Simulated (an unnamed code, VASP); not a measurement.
## Two plane-wave programs on AlN

File POSCAR:

```
AlN
1.0
    3.1137832728      0.0000000029      0.0000000000
   -1.5568916389      2.6966154147      0.0000000000
    0.0000000000      0.0000000000      4.9835883024
Al N
2 2
Direct
    0.3333333333      0.6666666667     -0.0034913258
    0.6666666667      0.3333333333      0.4965086742
    0.3333333333      0.6666666667      0.3784913258
    0.6666666667      0.3333333333      0.8784913258
```

Contents of INCAR.step1:

```
SYSTEM = AlN
PREC = Accurate
ENCUT = 520
EDIFF = 1E-5
ISMEAR = 0
SIGMA = 0.01
LREAL = .False.
LASPH = .True.
NELM = 80
ALGO = Normal
ISIF = 2
LWAVE = .True.
LCHARG = .False.
NBANDS = 16
GGA = PE
```

The input INCAR.step2:

```
SYSTEM = AlN
PREC = Accurate
ENCUT = 520
EDIFF = 1E-6
ISMEAR = 0
SIGMA = 0.01
LREAL = .False.
LASPH = .True.
NELM = 80
ALGO = Normal
ISIF = 2
LWAVE = .False.
LCHARG = .False.
GGA = PE
LHFCALC = .True.
AEXX = 1.0
ALDAC = 0.0
AGGAC = 0.0
PRECFOCK = Normal
NBANDS = 16
ISTART = 1
```

KPOINTS

```
regular mesh
0
Gamma
  6 6 4
  0 0 0
```

Input for the unnamed code:

```yaml
crystal:
  lattice:
    - [3.1137832728, 2.9e-09, 0.0]
    - [-1.5568916389, 2.6966154147, 0.0]
    - [0.0, 0.0, 4.9835883024]
  atoms:
    - { symbol: Al, position: [0.3333333333, 0.6666666667, -0.0034913258] }
    - { symbol: Al, position: [0.6666666667, 0.3333333333, 0.4965086742] }
    - { symbol: "N", position: [0.3333333333, 0.6666666667, 0.3784913258] }
    - { symbol: "N", position: [0.6666666667, 0.3333333333, 0.8784913258] }
basis:
  ecutwfc: 420
kpoints:
  mp_grid: { grid: [6, 6, 4] }
  band_path:
    path:
      - [0.0, 0.0, 0.0]
      - [0.5, 0.0, 0.0]
      - [0.3333333333, 0.3333333333, 0.0]
      - [0.0, 0.0, 0.5]
      - [0.5, 0.0, 0.5]
      - [0.3333333333, 0.3333333333, 0.5]
    npoints: 1
hamiltonian:
  xc: hf
scf:
  occupations: { method: fixed }
  n_extra_bands: 5
output:
  eigenvalues: true
```

Alike in both runs: task single point; functional HF; k mesh 6 × 6 × 4; no spin polarisation.

|  | VASP | unnamed code |
| --- | --- | --- |
| version | VASP 6.6.1 | unnamed code |
| potentials or method | VASP PAW PBE potentials, release 64 (Al, N) | scalar-relativistic, plane waves, PAW |
| plane-wave cutoff (eV) | 520 | 420 |
| occupations | gaussian, width 0.01 eV | fixed |
| valence electrons in the cell | 16 | 16 |

The unnamed code gave:

| Property | Result |
| --- | --- |
| gap on the k mesh at the Fermi level (eV) | 13.47 |
| least direct gap on the mesh (eV) | 13.47 |

**Question.** Which values does VASP return?

**Answer.** gap on the k mesh at the Fermi level (eV): 12.29; least direct gap on the mesh (eV): 12.29.

VASP's potentials were made for PBE, not for HF. One of these differences is far larger than is usual between the two programs; its cause wasn't traced.

Time and hardware:

|  | unnamed code | VASP |
| --- | --- | --- |
| wall time | 19 s | not given |
| run on | 2 threads | 1 core |
| processor | Intel Xeon Platinum 8488C (Sapphire Rapids) | Intel Xeon 8259CL |
| launch command | `dft run input.yaml --threads 2 --pin off --max-ram 5120MiB --backend cpu --events-out ev --progress --plain --runs-dir out` | `mpirun -np 1 vasp_std > vasp.out` |

Each time is that of a single run on a shared host, so it is rough. A run may also have computed things that aren't shown. The unnamed code was a development build.
